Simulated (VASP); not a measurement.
A run of VASP 6.6.1:

File INCAR:

```
PREC = Accurate
ENCUT = 600
EDIFF = 1E-6
ISMEAR = 0
SIGMA = 0.01
LREAL = False
LASPH = True
NELM = 120
ALGO = Normal
ISIF = 2
LWAVE = False
LCHARG = False
GGA = PE
NBANDS = 26
GGA_COMPAT = False
```

Contents of KPOINTS:

```
regular mesh
0
Gamma
  4 4 4
```

File POSCAR:

```
RbMgSbO3
1.0
    3.1430080000      1.8146170000      3.7695940000
   -3.1430080000      1.8146170000      3.7695940000
    0.0000000000     -3.6292340000      3.7695940000
Rb Mg Sb O
1 1 1 3
Direct
    0.8952780000      0.8952780000      0.8952780000
    0.3185390000      0.3185390000      0.3185390000
    0.5701280000      0.5701280000      0.5701280000
    0.4946450000      0.4946450000      0.9672600000
    0.9672600000      0.4946450000      0.4946450000
    0.4946450000      0.9672600000      0.4946450000
```

Potentials or basis: VASP PAW PBE potentials, release 64 (Rb_sv, Mg, Sb, O).

Launch:

```bash
$ cat potpaw_PBE.64/Rb_sv/POTCAR potpaw_PBE.64/Mg/POTCAR potpaw_PBE.64/Sb/POTCAR potpaw_PBE.64/O/POTCAR > POTCAR
$ mpirun -np 1 vasp_std > vasp.out
```

Hardware: 1 thread of Intel Xeon 8481C, on a shared host.

Problem. How long does it take, and how much memory?

Solution. Run time: 74 s on 1 thread of Intel Xeon 8481C (shared host), peak memory 0.29 GiB. Counts: scf iterations 15, k points 13.
